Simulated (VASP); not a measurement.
# Li in VASP: a series of runs, part 2 of 3

VASP 6.6.1. The steps go on from the part before.

### 4 Single point, PBEsol (20.64 Å³/atom)

This run uses another cell than the first one, of 20.64 Å³/atom.

INCAR reads:

```
PREC     = Accurate       # precision mode
ENCUT    = 520            # plane-wave cutoff, eV
EDIFF    = 1E-6           # SCF threshold, eV
ISMEAR   = -1             # smearing method
SIGMA    = 0.05           # smearing width, eV
LREAL    = F              # projectors in reciprocal space
LASPH    = T              # aspherical terms in the spheres
NELM     = 80             # most SCF steps
ALGO     = Normal         # electronic algorithm
ISIF     = 2              # what is computed and relaxed
LWAVE    = F              # write WAVECAR
LCHARG   = F              # write CHGCAR
GGA      = PS             # functional
NBANDS   = 12             # bands
```

KPOINTS reads:

```
regular mesh
0
Gamma
  12 12 12
```

POSCAR reads:

```
Li
1.0
    1.5400926188      0.8891728880      7.5373702775
   -1.5400926188      0.8891728880      7.5373702775
    0.0000000000     -1.7783457762      7.5373702775
Li
3
Direct
    0.0000000000      0.0000000000      0.0000000000
    0.2220000000      0.2220000000      0.2220000000
    0.7780000000      0.7780000000      0.7780000000
```

Potentials or basis: VASP PAW PBE potentials, release 64 (Li_sv).

The run is started by

```console
> cat potpaw_PBE.64/Li_sv/POTCAR > POTCAR
> mpirun -np 1 vasp_std > vasp.out
```

OUTCAR:

```text
PREC = Accurate
   ENCUT = 520
   EDIFF = 1E-6
   ISMEAR = -1
   LREAL = F
   LASPH = T
   NELM = 80
   ISIF = 2
   GGA = PS

 ion  position               nearest neighbor table
   1  0.000  0.000  0.000-
   2  0.222  0.222  0.222-
   3  0.778  0.778  0.778-

  LATTYP: Found a trigonal (rhomboedric) cell.
 ALAT       =     7.7443182011
 COS(alpha) =     0.9209034946

  Lattice vectors:

 A1 = (   1.5400926188,   0.8891728880,   7.5373702775)
 A2 = (  -1.5400926188,   0.8891728880,   7.5373702775)
 A3 = (   0.0000000000,  -1.7783457762,   7.5373702775)

Analysis of symmetry for initial positions (statically):
=====================================================================
 Subroutine PRICEL returns:
 Original cell was already a primitive cell.

 Routine SETGRP: Setting up the symmetry group for a
 trigonal (rhombohedral) supercell.

 Subroutine GETGRP returns: Found 12 space group operations
 (whereof 12 operations were pure point group operations)
 out of a pool of 12 trial point group operations.

The static configuration has the point symmetry D_3d.

Analysis of symmetry for dynamics (positions and initial velocities):
=====================================================================
 Subroutine PRICEL returns:
 Original cell was already a primitive cell.

 Routine SETGRP: Setting up the symmetry group for a
 trigonal (rhombohedral) supercell.

 Subroutine GETGRP returns: Found 12 space group operations
 (whereof 12 operations were pure point group operations)
 out of a pool of 12 trial point group operations.

The dynamic configuration has the point symmetry D_3d.

 Subroutine INISYM returns: Found 12 space group operations
 (whereof 12 operations are pure point group operations),
 and found     1 'primitive' translations

----------------------------------------------------------------------------------------

                                     Primitive cell

  volume of cell :      61.9304

  direct lattice vectors                    reciprocal lattice vectors
     1.540092619  0.889172888  7.537370277     0.324655799  0.187440113  0.044224089
    -1.540092619  0.889172888  7.537370277    -0.324655799  0.187440113  0.044224089
     0.000000000 -1.778345776  7.537370277     0.000000000 -0.374880226  0.044224089

  length of vectors
     7.744318201  7.744318201  7.744318201     0.377479740  0.377479740  0.377479740

  position of ions in fractional coordinates (direct lattice)
     0.000000000  0.000000000  0.000000000
     0.222000000  0.222000000  0.222000000
     0.778000000  0.778000000  0.778000000

  ion indices of the primitive-cell ions
   primitive index   ion index
                 1           1
                 2           2
                 3           3

----------------------------------------------------------------------------------------

 KPOINTS: regular mesh

Automatic generation of k-mesh.
 Grid dimensions read from file:
 generate k-points for:   12   12   12

 Generating k-lattice:

  Cartesian coordinates                     Fractional coordinates (reciprocal lattice)
     0.027054650  0.015620009  0.003685341     0.083333333 -0.000000000 -0.000000000
    -0.027054650  0.015620009  0.003685341    -0.000000000  0.083333333 -0.000000000
     0.000000000 -0.031240019  0.003685341     0.000000000  0.000000000  0.083333333

[... 40 lines left out ...]
   total plane-waves  NPLWV = 216000
   dimension x,y,z NGX =    60 NGY =   60 NGZ =   60
   dimension x,y,z NGXF=   120 NGYF=  120 NGZF=  120
   ions per type =               3
   NGX,Y,Z   is equivalent  to a cutoff of  12.88, 12.88, 12.88 a.u.
   NGXF,Y,Z  is equivalent  to a cutoff of  25.76, 25.76, 25.76 a.u.
 SYSTEM =  unknown system
   PREC   = accura    normal or accurate (medium, high low for compatibility)
   ISTART =      0    job   : 0-new  1-cont  2-samecut
   ICHARG =      2    charge: 1-file 2-atom 10-const
   ISPIN  =      1    spin polarized calculation?
   LNONCOLLINEAR =      F non collinear calculations
   LSORBIT =      F    spin-orbit coupling
   LASPH  =      T    aspherical Exc in radial PAW
   ENCUT  =  520.0 eV  38.22 Ry    6.18 a.u.  14.40 14.40 14.40*2*pi/ulx,y,z
   NELM   =     80;   NELMIN=  2; NELMDL= -5     # of ELM steps
   EDIFF  = 0.1E-05   stopping-criterion for ELM
   LREAL  =      F    real-space projection
   EDIFFG = 0.1E-04   stopping-criterion for IOM
   NSW    =      0    number of steps for IOM
   IBRION =     -1    ionic relax: 0-MD 1-quasi-New 2-CG
   NFREE  =      0    steps in history (QN), initial steepest desc. (CG)
   ISIF   =      2    stress and relaxation
   ISYM   =      2    0-nonsym 1-usesym 2-fastsym
   POTIM  = 0.5000    time-step for ionic-motion
   TEBEG  =    0.0;   TEEND  =   0.0 temperature during run
   PSTRESS=    0.0 pullay stress
   NELECT =       9.0000    total number of electrons
   NUPDOWN=      -1.0000    fix difference up-down
   EMIN   =  10.00;   EMAX   =-10.00  energy-range for DOS
   EFERMI =   0.00;   METHOD = LEGACY
   ISMEAR =    -1;   SIGMA  =   0.05  broadening in eV -4-tet -1-fermi 0-gaus
   EFERMI_NEDOS =   21; number of points for ismear=-14 and -15
   IALGO  =     38    algorithm
   IMIX   =      4    mixing-type and parameters
     AMIX     =   0.40;   BMIX     =  1.00
     AMIX_MAG =   1.60;   BMIX_MAG =  1.00
  volume/ion in A,a.u.               =      20.64       139.31
  Fermi-wavevector in a.u.,A,eV,Ry     =   0.860705  1.626496 10.079372  0.740813
  Thomas-Fermi vector in A             =   1.978249
   LORBIT       =      0    0 simple, 1 ext, 2 COOP (PROOUT), +10 PAW based schemes
   GGA     = PS    functional components
   LHFCALC =     F    Hartree Fock is set to
   AEXX    =    0.0000 exact exchange contribution
   IVDW    =     0    specifies the selected vdW correction
   LEPSILON=     F    determine dielectric tensor
   LRPA    =     F    only Hartree local field effects (RPA)
 non-spin polarized calculation
  energy-cutoff  :      520.00
  volume of cell :       61.93
 maximum number of plane-waves:      1691
 NGX is ok and might be reduce to    60

 number of electron       9.0000011 magnetization

 Free energy of the ion-electron system (eV)
  ---------------------------------------------------
  ext. energy  EPLUGINS =         0.00000000
  ---------------------------------------------------
  free energy    TOTEN  =        -5.91055567 eV

  energy without entropy =       -5.89939589  energy(sigma->0) =       -5.90497578

 E-fermi :   0.5560     XC(G=0):  -6.9733

 val. band max:        0.5553822791   @ k =  -0.3333   0.1667   0.1667
 cond. band min:       0.5640600909   @ k =   0.4167   0.4167   0.3333
 fundamental gap:      0.0086778119
 Fermi energy:         0.5560242967

 k-point     1 :       0.0000    0.0000    0.0000
  band No.  band energies     occupation
      1     -45.3692      2.00000
      2     -45.3558      2.00000
      3     -45.3507      2.00000
      4      -2.9549      2.00000
      5      -1.0082      2.00000
      6      -1.0082      2.00000
      7       6.1935      0.00000
      8       6.2195      0.00000
      9      13.2346      0.00000
     10      13.2346      0.00000
     11      13.3748      0.00000
     12      13.3748      0.00000
[... 331 lines left out ...]
 k-point    24 :      -0.4167    0.1667   -0.0000
  band No.  band energies     occupation
      1     -45.3530      2.00000
      2     -45.3437      2.00000
      3     -45.3417      2.00000
      4       0.9418      0.00089
      5       1.7327      0.00000
      6       2.0243      0.00000
      7       4.1872      0.00000
      8       4.4312      0.00000
      9       5.0323      0.00000
     10       6.8992      0.00000
     11       7.4488      0.00000
     12       9.1064      0.00000

 [... further k-points ...]

------------------------ aborting loop because EDIFF is reached ----------------------------------------

  FORCE on cell =-STRESS in cart. coord.  units (eV):
  Direction    XX          YY          ZZ          XY          YZ          ZX
  --------------------------------------------------------------------------------------
  -------------------------------------------------------------------------------------
  Total       -0.1034969     -0.1034969     -0.2186389      0.0000000      0.0000000      0.0000000
  in kB       -2.6775267     -2.6775267     -5.6563184      0.0000000      0.0000000      0.0000000
  external PRESSURE =      -3.6704572 kB  Pullay stress =       0.0000000 kB

 VOLUME and BASIS-vectors are now :
 -----------------------------------------------------------------------------
  energy-cutoff  :      520.00
  volume of cell :       61.93
      direct lattice vectors                 reciprocal lattice vectors
     1.540092619  0.889172888  7.537370277     0.324655799  0.187440113  0.044224089
    -1.540092619  0.889172888  7.537370277    -0.324655799  0.187440113  0.044224089
     0.000000000 -1.778345776  7.537370277     0.000000000 -0.374880226  0.044224089

 POSITION                                       TOTAL-FORCE (eV/Angst)
 -----------------------------------------------------------------------------------
      0.00000      0.00000      0.00000         0.000000     -0.000000     -0.000000
      0.00000     -0.00000      5.01989         0.000000     -0.000000      0.009564
      0.00000     -0.00000     17.59222         0.000000      0.000000     -0.009564
 -----------------------------------------------------------------------------------
    total drift:                               -0.000000     -0.000000      0.000000

  FREE ENERGIE OF THE ION-ELECTRON SYSTEM (eV)
  ---------------------------------------------------
  free  energy   TOTEN  =        -5.9105556693 eV

  energy  without entropy=       -5.8993958937  energy(sigma->0) =       -5.90497578
```

Wall time 17 min (1 thread of Oxide Virtual Turin-like, shared host); peak memory 0.46 GiB.

Results:

```
Free energy            : -5.9106 eV
Largest force          : 0.010 eV/Å
Band gap on the k mesh : zero (an odd number of electrons rules out a gap without spin polarisation)
```

Forces in eV/Å, atoms in the order of the input:
```
Li   0.000  0.000  0.000
Li   0.000  0.000  0.010
Li   0.000  0.000 -0.010
```

Levels at points of the mesh, in eV from the Fermi level:
| k point | band 1 | band 2 | band 3 | band 4 | band 5 | band 6 | band 7 | band 8 | band 9 | band 10 |
| --- | --- | --- | --- | --- | --- | --- | --- | --- | --- | --- |
| (0.00, 0.00, 0.00) | -45.93 | -45.91 | -45.91 | -3.51 | -1.56 | -1.56 | 5.64 | 5.66 | 12.68 | 12.68 |
| (0.50, 0.00, 0.00) | -45.91 | -45.90 | -45.90 | -0.04 | 0.84 | 1.06 | 3.71 | 3.83 | 4.45 | 8.37 |
| (0.50, 0.50, 0.00) | -45.91 | -45.90 | -45.90 | 0.25 | 0.34 | 1.17 | 3.20 | 4.39 | 5.47 | 6.72 |
| (0.50, 0.50, 0.50) | -45.92 | -45.92 | -45.90 | -3.02 | -3.02 | 0.02 | 2.90 | 10.41 | 10.46 | 12.37 |

Caveat: the cutoff is under 1.25 times the usual one of these potentials, so pressure, stress and relaxed cells hold a basis-set (Pulay) error; the PAW data sets were made with another functional, which shifts forces and pressure a little.

### 5 Single point, PBEsol

INCAR: that of step 4 with these lines changed.

```diff
@@ -7,3 +7,3 @@
 LASPH    = T              # aspherical terms in the spheres
-NELM     = 80             # most SCF steps
+NELM     = 60             # most SCF steps
 ALGO     = Normal         # electronic algorithm
@@ -11,4 +11,6 @@
 LWAVE    = F              # write WAVECAR
-LCHARG   = F              # write CHGCAR
+LCHARG   = T              # write CHGCAR
 GGA      = PS             # functional
+LELF     = T              # ELF
+LVHAR    = T            
 NBANDS   = 12             # bands
```

KPOINTS is that of step 4.

POSCAR reads:

```
Li
1.0
    1.5504989657      0.8951809952      7.5883000000
   -1.5504989657      0.8951809952      7.5883000000
    0.0000000000     -1.7903619905      7.5883000000
Li
3
Direct
    0.0000000000      0.0000000000      0.0000000000
    0.2220000000      0.2220000000      0.2220000000
    0.7780000000      0.7780000000      0.7780000000
```

The run is started by

```console
> cat potpaw_PBE.64/Li_sv/POTCAR > POTCAR
> mpirun -np 1 vasp_std > vasp.out
```

Wall time 19 min (1 thread of Oxide Virtual Turin-like, shared host); peak memory 0.46 GiB.

The run converged. Its results:

```
Free energy            : -5.9077 eV
Largest force          : 0.009 eV/Å
Band gap on the k mesh : zero (an odd number of electrons rules out a gap without spin polarisation)
```

Forces in eV/Å, atoms in the order of the input:
```
Li   0.000  0.000  0.000
Li   0.000  0.000  0.009
Li   0.000  0.000 -0.009
```

Levels at points of the mesh, in eV from the Fermi level:
```
           k point  band 1  band 2  band 3  band 4  band 5  band 6  band 7  band 8  band 9  band 10
(0.00, 0.00, 0.00)  -45.96  -45.95  -45.94   -3.49   -1.55   -1.55    5.55    5.58   12.50    12.50
(0.50, 0.00, 0.00)  -45.95  -45.94  -45.94   -0.03    0.82    1.05    3.64    3.77    4.38     8.25
(0.50, 0.50, 0.00)  -45.95  -45.94  -45.94    0.25    0.34    1.15    3.14    4.33    5.40     6.62
(0.50, 0.50, 0.50)  -45.96  -45.95  -45.94   -3.00   -2.99    0.02    2.84   10.27   10.31    12.20
```

Caveat: the cutoff is under 1.25 times the usual one of these potentials, so pressure, stress and relaxed cells hold a basis-set (Pulay) error; the PAW data sets were made with another functional, which shifts forces and pressure a little.

(Part 2 of 3 ends here.)

The gap in the log of VASP goes by the Fermi energy; the results here count the filled bands.